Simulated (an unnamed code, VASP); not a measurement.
## One calculation of Cu, two programs

The input POSCAR:

```
Cu
1.0
   -1.4427933200      1.4427933200      1.3760814500
    1.4427933200     -1.4427933200      1.3760814500
    1.4427933200      1.4427933200     -1.3760814500
Cu
1
Direct
    0.0000000000      0.0000000000      0.0000000000
```

The input INCAR.step1:

```
SYSTEM = Cu
PREC = Accurate
ENCUT = 520
ISMEAR = 1
SIGMA = 0.01
LREAL = .FALSE.
LASPH = .TRUE.
NELM = 60
NBANDS = 12
GGA = PE
ALGO = Normal
EDIFF = 1E-4
LWAVE = .TRUE.
LCHARG = .FALSE.
```

The input INCAR.step2:

```
SYSTEM = Cu
PREC = Accurate
ENCUT = 520
EDIFF = 1E-7
ISMEAR = 1
SIGMA = 0.01
LREAL = .FALSE.
LASPH = .TRUE.
NELM = 60
ALGO = Normal
ISIF = 2
LWAVE = .FALSE.
LCHARG = .FALSE.
METAGGA = R2SCAN
LMIXTAU = .TRUE.
NBANDS = 12
ISTART = 1
```

File KPOINTS:

```
Automatic mesh
0
G
  20 20 20
  0 0 0
```

Input for the unnamed code:

```yaml
crystal:
  lattice:
    - [-1.44279332, 1.44279332, 1.37608145]
    - [1.44279332, -1.44279332, 1.37608145]
    - [1.44279332, 1.44279332, -1.37608145]
  atoms:
    - { symbol: Cu, position: [0.0, 0.0, 0.0] }
basis:
  ecutwfc: 500
kpoints:
  mp_grid: { grid: [20, 20, 20] }
hamiltonian:
  xc: r2scan
scf:
  occupations: { method: cold, width: 0.01 }
output:
  forces: true
  stress: true
  eigenvalues: true
```

Alike in both runs: task single point; functional r2SCAN; k mesh 20 × 20 × 20; no spin polarisation.

|  | VASP | unnamed code |
| --- | --- | --- |
| version | VASP 6.6.1 | unnamed code |
| potentials or method | VASP PAW PBE potentials, release 64 (Cu) | scalar-relativistic, plane waves, PAW |
| plane-wave cutoff (eV) | 520 | 500 |
| occupations | methfessel-paxton of order 1, width 0.01 eV | cold, width 0.01 eV |
| valence electrons in the cell | 11 | 19 |

The unnamed code gave:

```
gap on the k mesh at the Fermi level (eV)                     : none
pressure (GPa)                                                : 0.3
traceless stress, the component that is largest in VASP (GPa) : -0.27
```

**Question.** Which values does VASP return?

**Answer.** gap on the k mesh at the Fermi level (eV): none; pressure (GPa): 0.9; traceless stress, the component that is largest in VASP (GPa): -0.35.

VASP's potentials were made for PBE, not for r2SCAN. A gap of «none» marks a metal or a gap that the smearing closes. VASP's potentials hold 11 valence electrons a cell and the unnamed code's 19, so a difference there can come from the potentials and not from the codes.

Cost of the runs:

|  | unnamed code | VASP |
| --- | --- | --- |
| wall time | 4.2 s | not given |
| run on | 1 thread | 1 core |
| processor | AMD EPYC 9R45 (Zen 5) | Intel Xeon Platinum 8488C (Sapphire Rapids) |
| launch command | `dft run input.yaml --threads 1 --pin off --max-ram 2560MiB --backend cpu --events-out ev --progress --plain --runs-dir out` | `mpirun -np 1 vasp_std > vasp.out` |

Each time is that of a single run on a host shared with other jobs, which can slow it. A time includes anything else that the run computed. The unnamed code was a development build. These times show the scale of the cost.
